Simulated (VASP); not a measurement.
# Ti in VASP: single point with r2SCAN

Aim: the single point of Ti with r2SCAN.

All numbers are computed with VASP 6.6.1; they aren't measurements. Logs are shortened: lines on timing, memory, paths and dates and some standing lists are left out, and cuts for length are marked.

## 1. The cell of the first run

The cell holds a slab with vacuum, 5 atoms: a = 2.816 Å, b = 2.816 Å, c = 24.197 Å, α = 90.00°, β = 90.00°, γ = 109.47°.

## 2. Single point, r2SCAN

The input, POSCAR:

```
Ti
1.0
    2.8161325264      0.0000000000      0.0000000000
   -0.9387108421      2.6550752082      0.0000000000
    0.0000000000      0.0000000000     24.1974503171
Ti
5
Direct
    0.5000000000      0.5000000000      0.3157497089
    0.0000000000      0.0000000000      0.4035276511
    0.5000000000      0.5000000000      0.5000000075
    0.0000000000      0.0000000000      0.5964723172
    0.5000000000      0.5000000000      0.6842503152
```

The input, INCAR.step1:

```
SYSTEM = Ti
ALGO = Normal ; DIPOL = 0.5 0.5 0.500
EDIFF = 1E-4 ; ENCUT = 520
GGA = PE ; IDIPOL = 3
ISMEAR = 0 ; LASPH = .True.
LCHARG = .False. ; LDIPOL = .True.
LREAL = .False. ; LWAVE = .True.
NBANDS = 38 ; NELM = 60
PREC = Accurate ; SIGMA = 0.1
```

The input, INCAR.step2:

```
SYSTEM = Ti
ALGO = Normal ; DIPOL = 0.5 0.5 0.500
EDIFF = 1E-6 ; ENCUT = 520
IDIPOL = 3 ; ISIF = 2
ISMEAR = 0 ; ISTART = 1
LASPH = .True. ; LCHARG = .False.
LDIPOL = .True. ; LMIXTAU = .True.
LREAL = .False. ; LWAVE = .False.
METAGGA = R2SCAN ; NBANDS = 38
NELM = 60 ; PREC = Accurate
SIGMA = 0.1
```

The input, KPOINTS:

```
k-points
0
Gamma
  13 13 1
  0 0 0
```

Potentials or basis: VASP PAW PBE potentials, release 64 (Ti_sv).

The run is started by

```
> cat potpaw_PBE.64/Ti_sv/POTCAR > POTCAR
> cp INCAR.step1 INCAR
> mpirun -np 1 vasp_std > vasp.out
> cp INCAR.step2 INCAR
> mpirun -np 1 vasp_std > vasp.out
```

OUTCAR:

```text
SYSTEM = Ti
   EDIFF = 1E-6
   ENCUT = 520
   ISIF = 2
   ISMEAR = 0
   ISTART = 1
   LASPH = .True.
   LREAL = .False.
   METAGGA = R2SCAN
   NELM = 60
   PREC = Accurate

 ion  position               nearest neighbor table
   1  0.500  0.500  0.316-   2 2.67   2 2.67
   2  0.000  0.000  0.404-   1 2.67   1 2.67   3 2.84   3 2.84
   3  0.500  0.500  0.500-   4 2.84   4 2.84   2 2.84   2 2.84
   4  0.000  0.000  0.596-   5 2.67   5 2.67   3 2.84   3 2.84
   5  0.500  0.500  0.684-   4 2.67   4 2.67

  LATTYP: Found a base centered orthorhombic cell.
 ALAT       =     3.2517897444
 B/A-ratio  =     1.4142135624
 C/A-ratio  =     7.4412714902

  Lattice vectors:

 A1 = (   2.8161325264,   0.0000000000,   0.0000000000)
 A2 = (  -0.9387108421,   2.6550752082,   0.0000000000)
 A3 = (   0.0000000000,   0.0000000000,  24.1974503171)

Analysis of symmetry for initial positions (statically):
=====================================================================
 Subroutine PRICEL returns:
 Original cell was already a primitive cell.

 Routine SETGRP: Setting up the symmetry group for a
 base centered orthorhombic supercell.

 Subroutine GETGRP returns: Found  8 space group operations
 (whereof  8 operations were pure point group operations)
 out of a pool of  8 trial point group operations.

The static configuration has the point symmetry D_2h.

Analysis of symmetry for dynamics (positions and initial velocities):
=====================================================================
 Subroutine PRICEL returns:
 Original cell was already a primitive cell.

 Routine SETGRP: Setting up the symmetry group for a
 base centered orthorhombic supercell.

 Subroutine GETGRP returns: Found  8 space group operations
 (whereof  8 operations were pure point group operations)
 out of a pool of  8 trial point group operations.

The dynamic configuration has the point symmetry D_2h.

 Subroutine INISYM returns: Found  8 space group operations
 (whereof  8 operations are pure point group operations),
 and found     1 'primitive' translations

----------------------------------------------------------------------------------------

                                     Primitive cell

  volume of cell :     180.9254

  direct lattice vectors                    reciprocal lattice vectors
     2.816132526  0.000000000  0.000000000     0.355096925  0.125545722  0.000000000
    -0.938710842  2.655075208  0.000000000     0.000000000  0.376637165  0.000000000
     0.000000000  0.000000000 24.197450317     0.000000000  0.000000000  0.041326668

  length of vectors
     2.816132526  2.816132526 24.197450317     0.376637165  0.376637165  0.041326668

  position of ions in fractional coordinates (direct lattice)
     0.500000000  0.500000000  0.315749709
     0.000000000  0.000000000  0.403527651
     0.500000000  0.500000000  0.500000007
     0.000000000  0.000000000  0.596472317
     0.500000000  0.500000000  0.684250315

  ion indices of the primitive-cell ions
   primitive index   ion index
                 1           1
                 2           2
                 3           3
                 4           4
                 5           5

----------------------------------------------------------------------------------------

 KPOINTS: k-points

Automatic generation of k-mesh.
 Grid dimensions read from file:
 generate k-points for:   13   13    1

 Generating k-lattice:

  Cartesian coordinates                     Fractional coordinates (reciprocal lattice)
     0.027315148  0.009657363  0.000000000     0.076923077 -0.000000000  0.000000000
     0.000000000  0.028972090  0.000000000     0.000000000  0.076923077  0.000000000
     0.000000000  0.000000000  0.041326668     0.000000000  0.000000000  1.000000000

  Length of vectors
     0.028972090  0.028972090  0.041326668

  Shift w.r.t. Gamma in fractional coordinates (k-lattice)
     0.000000000  0.000000000  0.000000000

 Subroutine IBZKPT returns following result:
 ===========================================

 Found     49 irreducible k-points:

 Following reciprocal coordinates:
            Coordinates               Weight
  0.000000  0.000000  0.000000      1.000000
  0.076923  0.000000  0.000000      4.000000
  0.153846 -0.000000  0.000000      4.000000
  0.230769  0.000000  0.000000      4.000000
  0.307692 -0.000000  0.000000      4.000000
  0.384615  0.000000  0.000000      4.000000
[... 16 lines left out ...]
  0.384615  0.153846  0.000000      4.000000
  0.461538  0.153846  0.000000      4.000000
 [... further k-points ...]
   k-points           NKPTS =     49   k-points in BZ     NKDIM =     49   number of bands    NBANDS=     38
   number of dos      NEDOS =    301   number of ions     NIONS =      5
   total plane-waves  NPLWV = 103680
   dimension x,y,z NGX =    24 NGY =   24 NGZ =  180
   dimension x,y,z NGXF=    48 NGYF=   48 NGZF=  360
   ions per type =               5
   NGX,Y,Z   is equivalent  to a cutoff of  14.17, 14.17, 12.37 a.u.
   NGXF,Y,Z  is equivalent  to a cutoff of  28.34, 28.34, 24.73 a.u.
 SYSTEM =  Ti
   PREC   = accura    normal or accurate (medium, high low for compatibility)
   ISTART =      1    job   : 0-new  1-cont  2-samecut
   ICHARG =      0    charge: 1-file 2-atom 10-const
   ISPIN  =      1    spin polarized calculation?
   LNONCOLLINEAR =      F non collinear calculations
   LSORBIT =      F    spin-orbit coupling
   LASPH  =      T    aspherical Exc in radial PAW
   ENCUT  =  520.0 eV  38.22 Ry    6.18 a.u.   5.24  5.24 44.99*2*pi/ulx,y,z
   NELM   =     60;   NELMIN=  2; NELMDL=  0     # of ELM steps
   EDIFF  = 0.1E-05   stopping-criterion for ELM
   LREAL  =      F    real-space projection
   EDIFFG = 0.1E-04   stopping-criterion for IOM
   NSW    =      0    number of steps for IOM
   IBRION =     -1    ionic relax: 0-MD 1-quasi-New 2-CG
   NFREE  =      0    steps in history (QN), initial steepest desc. (CG)
   ISIF   =      2    stress and relaxation
   ISYM   =      2    0-nonsym 1-usesym 2-fastsym
   POTIM  = 0.5000    time-step for ionic-motion
   TEBEG  =    0.0;   TEEND  =   0.0 temperature during run
   PSTRESS=    0.0 pullay stress
   NELECT =      60.0000    total number of electrons
   NUPDOWN=      -1.0000    fix difference up-down
   EMIN   =  10.00;   EMAX   =-10.00  energy-range for DOS
   EFERMI =   0.00;   METHOD = LEGACY
   ISMEAR =     0;   SIGMA  =   0.10  broadening in eV -4-tet -1-fermi 0-gaus
   EFERMI_NEDOS =   21; number of points for ismear=-14 and -15
   IALGO  =     38    algorithm
   IMIX   =      4    mixing-type and parameters
     AMIX     =   0.40;   BMIX     =  1.00
     AMIX_MAG =   1.60;   BMIX_MAG =  1.00
  volume/ion in A,a.u.               =      36.19       244.19
  Fermi-wavevector in a.u.,A,eV,Ry     =   1.133162  2.141366 17.470650  1.284057
  Thomas-Fermi vector in A             =   2.269864
   LORBIT       =      0    0 simple, 1 ext, 2 COOP (PROOUT), +10 PAW based schemes
   METAGGA = R2SCAN    functional components
   LHFCALC =     F    Hartree Fock is set to
   AEXX    =    0.0000 exact exchange contribution
   IVDW    =     0    specifies the selected vdW correction
   LEPSILON=     F    determine dielectric tensor
   LRPA    =     F    only Hartree local field effects (RPA)
 non-spin polarized calculation
 Gauss-broadening in eV      SIGMA  =   0.10
  energy-cutoff  :      520.00
  volume of cell :      180.93
 maximum number of plane-waves:      4907
 NGX is ok and might be reduce to    24

 number of electron      59.9999985 magnetization

 dipolmoment           0.000000      0.000000      0.000000 electrons x Angstroem

 Free energy of the ion-electron system (eV)
  ---------------------------------------------------
  ext. energy  EPLUGINS =         0.00000000
  ---------------------------------------------------
  free energy    TOTEN  =       -62.27209606 eV

  energy without entropy =      -62.20753188  energy(sigma->0) =      -62.23981397

 E-fermi :   1.7164     XC(G=0):  -6.6436

 val. band max:        1.7147973668   @ k =   0.2308   0.0769   0.0000
 cond. band min:       1.7247126919   @ k =  -0.1538   0.1538   0.0000
 fundamental gap:      0.0099153250
 Fermi energy:         1.7163795865

 k-point     1 :       0.0000    0.0000    0.0000
  band No.  band energies     occupation
      1     -57.2873      2.00000
      2     -57.2866      2.00000
      3     -57.1696      2.00000
      4     -56.9606      2.00000
      5     -56.9511      2.00000
      6     -32.7308      2.00000
[... 30 lines left out ...]
     37       3.1676      0.00000
     38       3.2750      0.00000

 k-point     2 :       0.0769    0.0000    0.0000
  band No.  band energies     occupation
      1     -57.2824      2.00000
      2     -57.2819      2.00000
      3     -57.1651      2.00000
      4     -56.9572      2.00000
      5     -56.9481      2.00000
      6     -32.7206      2.00000
[... 30 lines left out ...]
     37       3.0595      0.00000
     38       3.3814      0.00000

 k-point     3 :       0.1538   -0.0000    0.0000
  band No.  band energies     occupation
      1     -57.2690      2.00000
      2     -57.2686      2.00000
      3     -57.1527      2.00000
      4     -56.9477      2.00000
      5     -56.9400      2.00000
      6     -32.6929      2.00000
[... 30 lines left out ...]
     37       3.1408      0.00000
[... 781 lines left out ...]
 k-point    23 :       0.3846    0.1538    0.0000
  band No.  band energies     occupation
      1     -57.1967      2.00000
      2     -57.1967      2.00000
      3     -57.0843      2.00000
      4     -56.8956      2.00000
      5     -56.8956      2.00000
      6     -32.7152      2.00000
[... 30 lines left out ...]
     37       3.6490      0.00000
     38       4.2785      0.00000

 k-point    24 :       0.4615    0.1538    0.0000
  band No.  band energies     occupation
      1     -57.1918      2.00000
      2     -57.1917      2.00000
      3     -57.0793      2.00000
      4     -56.8895      2.00000
      5     -56.8891      2.00000
      6     -32.7471      2.00000
[... 30 lines left out ...]
     37       3.6867      0.00000
     38       4.1583      0.00000

 [... further k-points ...]

------------------------ aborting loop because EDIFF is reached ----------------------------------------

 vacuum level on the upper side and lower side of the slab       (xc-potential included)         0.054         0.054

  FORCE on cell =-STRESS in cart. coord.  units (eV):
  Direction    XX          YY          ZZ          XY          YZ          ZX
  --------------------------------------------------------------------------------------
  -------------------------------------------------------------------------------------
  Total       -0.8526079     -0.3021337      0.2280872      0.7784880      0.0000000      0.0000000
  in kB       -7.5502341     -2.6755329      2.0198170      6.8938686      0.0000000      0.0000000
  external PRESSURE =      -2.7353167 kB  Pullay stress =       0.0000000 kB

 VOLUME and BASIS-vectors are now :
 -----------------------------------------------------------------------------
  energy-cutoff  :      520.00
  volume of cell :      180.93
      direct lattice vectors                 reciprocal lattice vectors
     2.816132526  0.000000000  0.000000000     0.355096925  0.125545722  0.000000000
    -0.938710842  2.655075208  0.000000000     0.000000000  0.376637165  0.000000000
     0.000000000  0.000000000 24.197450317     0.000000000  0.000000000  0.041326668

 POSITION                                       TOTAL-FORCE (eV/Angst)
 -----------------------------------------------------------------------------------
      0.93871      1.32754      7.64034         0.000000      0.000000     -0.039764
      0.00000      0.00000      9.76434        -0.000000      0.000000      0.014275
      0.93871      1.32754     12.09873        -0.000000      0.000000     -0.000000
      0.00000      0.00000     14.43311        -0.000000      0.000000     -0.014275
      0.93871      1.32754     16.55711        -0.000000     -0.000000      0.039764
 -----------------------------------------------------------------------------------
    total drift:                                0.000000     -0.000000      0.000027

  FREE ENERGIE OF THE ION-ELECTRON SYSTEM (eV)
  ---------------------------------------------------
  free  energy   TOTEN  =       -62.2720960605 eV

  energy  without entropy=      -62.2075318784  energy(sigma->0) =      -62.23981397

 vacuum level on the upper side and lower side of the slab         6.227         6.227
```

Run time: 51 min. Hardware: 1 thread of Intel Xeon Platinum 8488C (Sapphire Rapids), shared host; peak memory 0.49 GiB.

What came out:

```yaml
Free_energy: -62.2721 eV
Largest_force: 0.040 eV/Å
Band_gap_on_the_k_mesh: zero (bands 30 and 31 overlap by 0.80 eV)
```

Forces on the atoms (eV/Å):
```
Ti   0.000  0.000 -0.040
Ti   0.000  0.000  0.014
Ti   0.000  0.000  0.000
Ti   0.000  0.000 -0.014
Ti   0.000  0.000  0.040
```

Caveat: the PAW data sets were made with another functional, which shifts forces and pressure a little.
